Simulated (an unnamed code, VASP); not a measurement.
# Two plane-wave programs on Ti

```
Ti
1.0
     3.21023    3.21023   -3.21023
    -3.21023   -3.21023   -3.21023
    -3.21023    3.21023    3.21023
Ti
8
Cartesian
  -1.6051 -1.6051 -1.6051
  0.0000 0.0000 -3.2102
  -3.2102 0.0000 0.0000
  -1.6051 1.6051 -1.6051
  0.0000 0.0000 0.0000
  1.6051 1.6051 -1.6051
  -1.6051 1.6051 1.6051
  0.0000 3.2102 0.0000
```

Alike in both runs: task single point; functional PBEsol; k mesh 8 × 8 × 8; occupations gaussian, width 0.15 eV; no spin polarisation.

|  | VASP | unnamed code |
| --- | --- | --- |
| version | VASP 6.6.1 | unnamed code |
| potentials or method | VASP PAW PBE potentials, release 64 (Ti_sv) | scalar-relativistic, plane waves, PAW |
| plane-wave cutoff (eV) | 550 | 420 |
| valence electrons in the cell | 96 | 96 |

The unnamed code gave:

* gap on the k mesh at the Fermi level (eV): none
* pressure (GPa): 0.0

**Question.** Which values does VASP return?

**Answer.** gap on the k mesh at the Fermi level (eV): none; pressure (GPa): -0.3.

VASP's potentials were made for PBE, not for PBEsol. A gap of «none» marks a metal or a gap that the smearing closes.

How long it took:

- unnamed code: 8.7 s of wall time on 2 threads of an Arm Neoverse V2, started by `dft run input.yaml --threads 2 --pin off --max-ram 5120MiB --backend cpu --events-out ev --progress --plain --runs-dir out`.

Each time is that of a single run on a shared host, so it is rough. A run may also have computed things that aren't shown. The unnamed code was a development build. These times show the scale of the cost.
